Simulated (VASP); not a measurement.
# Li16H (a cell with a defect) in VASP: relaxation of the atoms with PBE

Aim: the relaxation of the atoms of Li16H (a cell with a defect) with PBE.

Program: VASP 6.6.1. These are calculated values, not measurements. Logs are shortened: lines on timing, memory, paths and dates and some standing lists are left out, and cuts for length are marked.

## (1) The cell of the first run

The cell holds a defect, 17 atoms: a = 6.980 Å, b = 6.980 Å, c = 6.980 Å, α = 90.00°, β = 90.00°, γ = 90.00°.

## (2) Relaxation of the atoms, PBE

Input file INCAR:

```
PREC = Accurate
ENCUT = 520
EDIFF = 1E-7
ISMEAR = 0
SIGMA = 0.1
LREAL = Auto
LASPH = T
NELM = 80
ALGO = Normal
ISIF = 2
LWAVE = F
LCHARG = F
GGA = PE
IBRION = 2
NSW = 80
EDIFFG = -0.03
```

Input file KPOINTS:

```
Automatic mesh
0
Gamma
  3 3 3
```

Input file POSCAR:

```
Li16H
1.0
    6.9800000000      0.0000000000      0.0000000000
    0.0000000000      6.9800000000      0.0000000000
    0.0000000000      0.0000000000      6.9800000000
Li H
16 1
Direct
    0.0000000000      0.0000000000      0.0000000000
    0.5000000000      0.0000000000      0.0000000000
    0.0000000000      0.5000000000      0.0000000000
    0.0000000000      0.0000000000      0.5000000000
    0.2500000000      0.2500000000      0.2500000000
    0.5000000000      0.5000000000      0.0000000000
    0.5000000000      0.0000000000      0.5000000000
    0.7500000000      0.2500000000      0.2500000000
    0.0000000000      0.5000000000      0.5000000000
    0.2500000000      0.7500000000      0.2500000000
    0.2500000000      0.2500000000      0.7500000000
    0.5000000000      0.5000000000      0.5000000000
    0.7500000000      0.7500000000      0.2500000000
    0.7500000000      0.2500000000      0.7500000000
    0.2500000000      0.7500000000      0.7500000000
    0.7500000000      0.7500000000      0.7500000000
    0.1256225000      0.2383818000      0.0058165000
```

Potentials or basis: VASP PAW PBE potentials, release 64 (Li_sv, H).

Command:

```
cat potpaw_PBE.64/Li_sv/POTCAR potpaw_PBE.64/H/POTCAR > POTCAR
mpirun -np 1 vasp_std > vasp.out
```

OUTCAR:

```text
PREC = Accurate
   ENCUT = 520
   EDIFF = 1E-7
   ISMEAR = 0
   LREAL = Auto
   LASPH = T
   NELM = 80
   ISIF = 2
   GGA = PE
   IBRION = 2
   NSW = 80
   EDIFFG = -0.03

 ion  position               nearest neighbor table
   1  0.000  0.000  0.000-
   2  0.500  0.000  0.000-
   3  0.000  0.500  0.000-
   4  0.000  0.000  0.500-
   5  0.250  0.250  0.250-
   6  0.500  0.500  0.000-
[... 9 lines left out ...]
  16  0.750  0.750  0.750-
  17  0.126  0.238  0.006-

  LATTYP: Found a simple cubic cell.
 ALAT       =     6.9800000000

  Lattice vectors:

 A1 = (   6.9800000000,   0.0000000000,   0.0000000000)
 A2 = (   0.0000000000,   6.9800000000,   0.0000000000)
 A3 = (   0.0000000000,   0.0000000000,   6.9800000000)

Analysis of symmetry for initial positions (statically):
=====================================================================
 Subroutine PRICEL returns:
 Original cell was already a primitive cell.

 Routine SETGRP: Setting up the symmetry group for a
 simple cubic supercell.

 Subroutine GETGRP returns: Found  1 space group operations
 (whereof  1 operations were pure point group operations)
 out of a pool of 48 trial point group operations.

The static configuration has the point symmetry C_1 .

Analysis of symmetry for dynamics (positions and initial velocities):
=====================================================================
 Subroutine PRICEL returns:
 Original cell was already a primitive cell.

 Routine SETGRP: Setting up the symmetry group for a
 simple cubic supercell.

 Subroutine GETGRP returns: Found  1 space group operations
 (whereof  1 operations were pure point group operations)
 out of a pool of 48 trial point group operations.

The dynamic configuration has the point symmetry C_1 .

 Subroutine INISYM returns: Found  1 space group operations
 (whereof  1 operations are pure point group operations),
 and found     1 'primitive' translations

----------------------------------------------------------------------------------------

                                     Primitive cell

  volume of cell :     340.0684

  direct lattice vectors                    reciprocal lattice vectors
     6.980000000  0.000000000  0.000000000     0.143266476  0.000000000  0.000000000
     0.000000000  6.980000000  0.000000000     0.000000000  0.143266476  0.000000000
     0.000000000  0.000000000  6.980000000     0.000000000  0.000000000  0.143266476

  length of vectors
     6.980000000  6.980000000  6.980000000     0.143266476  0.143266476  0.143266476

  position of ions in fractional coordinates (direct lattice)
     0.000000000  0.000000000  0.000000000
     0.500000000  0.000000000  0.000000000
     0.000000000  0.500000000  0.000000000
     0.000000000  0.000000000  0.500000000
     0.250000000  0.250000000  0.250000000
     0.500000000  0.500000000  0.000000000
[... 9 lines left out ...]
     0.750000000  0.750000000  0.750000000
     0.125622500  0.238381800  0.005816500

  ion indices of the primitive-cell ions
   primitive index   ion index
                 1           1
                 2           2
                 3           3
                 4           4
                 5           5
                 6           6
[... 9 lines left out ...]
                16          16
                17          17

----------------------------------------------------------------------------------------

 KPOINTS: Automatic mesh

Automatic generation of k-mesh.
 Grid dimensions read from file:
 generate k-points for:    3    3    3

 Generating k-lattice:

  Cartesian coordinates                     Fractional coordinates (reciprocal lattice)
     0.047755492  0.000000000  0.000000000     0.333333333  0.000000000  0.000000000
     0.000000000  0.047755492  0.000000000     0.000000000  0.333333333  0.000000000
     0.000000000  0.000000000  0.047755492     0.000000000  0.000000000  0.333333333

  Length of vectors
     0.047755492  0.047755492  0.047755492

  Shift w.r.t. Gamma in fractional coordinates (k-lattice)
     0.000000000  0.000000000  0.000000000

 Subroutine IBZKPT returns following result:
 ===========================================

 Found     14 irreducible k-points:

 Following reciprocal coordinates:
            Coordinates               Weight
  0.000000  0.000000  0.000000      1.000000
  0.333333  0.000000  0.000000      2.000000
  0.000000  0.333333  0.000000      2.000000
  0.000000  0.000000  0.333333      2.000000
  0.333333  0.333333  0.000000      2.000000
  0.000000  0.333333  0.333333      2.000000
  0.333333  0.000000  0.333333      2.000000
 -0.333333  0.333333  0.000000      2.000000
 -0.333333  0.000000  0.333333      2.000000
  0.000000 -0.333333  0.333333      2.000000
  0.333333  0.333333  0.333333      2.000000
 -0.333333  0.333333  0.333333      2.000000
 -0.333333 -0.333333  0.333333      2.000000
  0.333333 -0.333333  0.333333      2.000000
   k-points           NKPTS =     14   k-points in BZ     NKDIM =     14   number of bands    NBANDS=     33
   number of dos      NEDOS =    301   number of ions     NIONS =     17
   total plane-waves  NPLWV = 157464
   dimension x,y,z NGX =    54 NGY =   54 NGZ =   54
   dimension x,y,z NGXF=   108 NGYF=  108 NGZF=  108
   ions per type =              16   1
   NGX,Y,Z   is equivalent  to a cutoff of  12.86, 12.86, 12.86 a.u.
   NGXF,Y,Z  is equivalent  to a cutoff of  25.72, 25.72, 25.72 a.u.
 SYSTEM =  unknown system
   PREC   = accura    normal or accurate (medium, high low for compatibility)
   ISTART =      0    job   : 0-new  1-cont  2-samecut
   ICHARG =      2    charge: 1-file 2-atom 10-const
   ISPIN  =      1    spin polarized calculation?
   LNONCOLLINEAR =      F non collinear calculations
   LSORBIT =      F    spin-orbit coupling
   LASPH  =      T    aspherical Exc in radial PAW
   ENCUT  =  520.0 eV  38.22 Ry    6.18 a.u.  12.98 12.98 12.98*2*pi/ulx,y,z
   NELM   =     80;   NELMIN=  2; NELMDL= -5     # of ELM steps
   EDIFF  = 0.1E-06   stopping-criterion for ELM
   LREAL  =      T    real-space projection
   EDIFFG = -.3E-01   stopping-criterion for IOM
   NSW    =     80    number of steps for IOM
   IBRION =      2    ionic relax: 0-MD 1-quasi-New 2-CG
   NFREE  =      1    steps in history (QN), initial steepest desc. (CG)
   ISIF   =      2    stress and relaxation
   ISYM   =      2    0-nonsym 1-usesym 2-fastsym
   POTIM  = 0.5000    time-step for ionic-motion
   TEBEG  =    0.0;   TEEND  =   0.0 temperature during run
   PSTRESS=    0.0 pullay stress
   NELECT =      49.0000    total number of electrons
   NUPDOWN=      -1.0000    fix difference up-down
   EMIN   =  10.00;   EMAX   =-10.00  energy-range for DOS
   EFERMI =   0.00;   METHOD = LEGACY
   ISMEAR =     0;   SIGMA  =   0.10  broadening in eV -4-tet -1-fermi 0-gaus
   EFERMI_NEDOS =   21; number of points for ismear=-14 and -15
   IALGO  =     38    algorithm
   IMIX   =      4    mixing-type and parameters
     AMIX     =   0.40;   BMIX     =  1.00
     AMIX_MAG =   1.60;   BMIX_MAG =  1.00
  volume/ion in A,a.u.               =      20.00       134.99
  Fermi-wavevector in a.u.,A,eV,Ry     =   0.858258  1.621873 10.022155  0.736608
  Thomas-Fermi vector in A             =   1.975436
   LORBIT       =      0    0 simple, 1 ext, 2 COOP (PROOUT), +10 PAW based schemes
   GGA     = PE    functional components
   LHFCALC =     F    Hartree Fock is set to
   AEXX    =    0.0000 exact exchange contribution
   IVDW    =     0    specifies the selected vdW correction
   LEPSILON=     F    determine dielectric tensor
   LRPA    =     F    only Hartree local field effects (RPA)
 conjugate gradient relaxation of ions
 non-spin polarized calculation
 Gauss-broadening in eV      SIGMA  =   0.10
  energy-cutoff  :      520.00
  volume of cell :      340.07
 maximum number of plane-waves:      9180
 NGX is ok and might be reduce to    54

--------------------------------------- Ionic step        1  -------------------------------------------

 number of electron      48.9999919 magnetization

 Free energy of the ion-electron system (eV)
  ---------------------------------------------------
  ext. energy  EPLUGINS =         0.00000000
  ---------------------------------------------------
  free energy    TOTEN  =       -34.18367217 eV

  energy without entropy =      -34.11256659  energy(sigma->0) =      -34.14811938

------------------------ aborting loop because EDIFF is reached ----------------------------------------

  FORCE on cell =-STRESS in cart. coord.  units (eV):
  Direction    XX          YY          ZZ          XY          YZ          ZX
  --------------------------------------------------------------------------------------
  -------------------------------------------------------------------------------------
  Total       -1.9911152     -1.8584092     -1.8748179      0.1210115      0.0104615      0.0607403
  in kB       -9.3808179     -8.7555948     -8.8329019      0.5701259      0.0492876      0.2861682
  external PRESSURE =      -8.9897715 kB  Pullay stress =       0.0000000 kB

 VOLUME and BASIS-vectors are now :
 -----------------------------------------------------------------------------
  energy-cutoff  :      520.00
  volume of cell :      340.07
      direct lattice vectors                 reciprocal lattice vectors
     6.980000000  0.000000000  0.000000000     0.143266476  0.000000000  0.000000000
     0.000000000  6.980000000  0.000000000     0.000000000  0.143266476  0.000000000
     0.000000000  0.000000000  6.980000000     0.000000000  0.000000000  0.143266476
[... 324 lines left out ...]
      5.23383      5.23318      5.23701         0.027791     -0.006159      0.015464
      0.88016      1.72568      0.00977        -0.009340     -0.005971      0.003145
 -----------------------------------------------------------------------------------
    total drift:                               -0.001812     -0.006748      0.002873

  FREE ENERGIE OF THE ION-ELECTRON SYSTEM (eV)
  ---------------------------------------------------
  free  energy   TOTEN  =       -34.2397282977 eV

  energy  without entropy=      -34.1696658628  energy(sigma->0) =      -34.20469708

--------------------------------------- Ionic step        8  -------------------------------------------

 number of electron      48.9999983 magnetization

 Free energy of the ion-electron system (eV)
  ---------------------------------------------------
  ext. energy  EPLUGINS =         0.00000000
  ---------------------------------------------------
  free energy    TOTEN  =       -34.24333014 eV

  energy without entropy =      -34.17280672  energy(sigma->0) =      -34.20806843

 E-fermi :   0.5220     XC(G=0):  -6.9678

 val. band max:        0.5180326091   @ k =   0.0000  -0.3333   0.3333
 cond. band min:       0.5220517728   @ k =   0.3333   0.3333   0.0000
 fundamental gap:      0.0040191637
 Fermi energy:         0.5219864947

 k-point     1 :       0.0000    0.0000    0.0000
  band No.  band energies     occupation
      1     -46.1576      2.00000
      2     -46.1524      2.00000
      3     -46.1501      2.00000
      4     -46.1477      2.00000
      5     -46.0513      2.00000
      6     -46.0453      2.00000
[... 519 lines left out ...]
      0.05978      3.40414      0.00462        -0.009468      0.003606     -0.001768
      6.95998      6.94950      3.49210        -0.006108      0.000369     -0.000350
      1.69484      1.73715      1.67898         0.010259      0.002498      0.002963
      3.52709      3.51921      0.00035         0.014810      0.005338      0.000746
[... 9 lines left out ...]
      5.24396      5.23064      5.24366         0.017145      0.001771     -0.001300
      0.87551      1.72437      0.01075         0.005024      0.024073     -0.011973
 -----------------------------------------------------------------------------------
    total drift:                                0.008647     -0.003768     -0.000861

  FREE ENERGIE OF THE ION-ELECTRON SYSTEM (eV)
  ---------------------------------------------------
  free  energy   TOTEN  =       -34.2433301405 eV

  energy  without entropy=      -34.1728067209  energy(sigma->0) =      -34.20806843

 reached required accuracy - stopping structural energy minimisation
```

Run time: 27 min. Hardware: 1 thread of AMD EPYC (Zen 4), shared host; peak memory 0.43 GiB.

What came out:

* Free energy: -34.2433 eV
* Energy gained by relaxing: 3.5 meV/atom
* Ionic steps: 8
* Largest force after relaxing: 0.027 eV/Å
* Band gap on the k mesh: zero (an odd number of electrons rules out a gap without spin polarisation)

Forces in eV/Å, atoms in the order of the input:
```
Li  -0.017 -0.014 -0.002
Li   0.018 -0.013  0.001
Li  -0.009  0.004 -0.002
Li  -0.006  0.000  0.000
Li   0.010  0.002  0.003
Li   0.015  0.005  0.001
Li  -0.018 -0.007  0.000
Li  -0.020  0.000  0.014
Li  -0.005 -0.010 -0.001
Li   0.007  0.001 -0.001
Li   0.008  0.004  0.002
Li  -0.013  0.000 -0.001
Li   0.019  0.000  0.003
Li  -0.017  0.000 -0.009
Li   0.006  0.001  0.006
Li   0.017  0.002 -0.001
H    0.005  0.024 -0.012
```

Step by step:
```tsv
step	energy change (eV)	largest force (eV/Å)	pressure (GPa)
1	0.0000	0.2618	-0.90
2	-0.0112	0.2361	-0.88
3	-0.0377	0.1453	-0.84
4	-0.0524	0.0921	-0.74
5	-0.0541	0.0473	-0.77
6	-0.0541	0.0476	-0.77
7	-0.0561	0.0414	-0.76
8	-0.0597	0.0274	-0.75
```

Final structure:
```yaml
crystal:
  lattice:
    - [6.98000, 0.00000, 0.00000]
    - [0.00000, 6.98000, 0.00000]
    - [0.00000, 0.00000, 6.98000]
  atoms:
    - { symbol: Li, position: [0.00741, 0.00943, 0.00049] }
    - { symbol: Li, position: [0.50469, 0.99639, 0.00008] }
    - { symbol: Li, position: [0.00856, 0.48770, 0.00066] }
    - { symbol: Li, position: [0.99713, 0.99563, 0.50030] }
    - { symbol: Li, position: [0.24281, 0.24888, 0.24054] }
    - { symbol: Li, position: [0.50531, 0.50419, 0.00005] }
    - { symbol: Li, position: [0.49902, 0.00049, 0.50032] }
    - { symbol: Li, position: [0.74485, 0.24986, 0.25411] }
    - { symbol: Li, position: [0.99712, 0.50456, 0.50033] }
    - { symbol: Li, position: [0.25318, 0.74924, 0.25493] }
    - { symbol: Li, position: [0.24226, 0.24879, 0.76102] }
    - { symbol: Li, position: [0.49813, 0.49840, 0.50029] }
    - { symbol: Li, position: [0.75086, 0.74934, 0.24940] }
    - { symbol: Li, position: [0.74437, 0.24991, 0.74553] }
    - { symbol: Li, position: [0.25320, 0.74917, 0.74499] }
    - { symbol: Li, position: [0.75128, 0.74938, 0.75124] }
    - { symbol: H, position: [0.12543, 0.24704, 0.00154] }
```

Caveat: the cutoff is under 1.25 times the usual one of these potentials, so pressure, stress and relaxed cells hold a basis-set (Pulay) error.
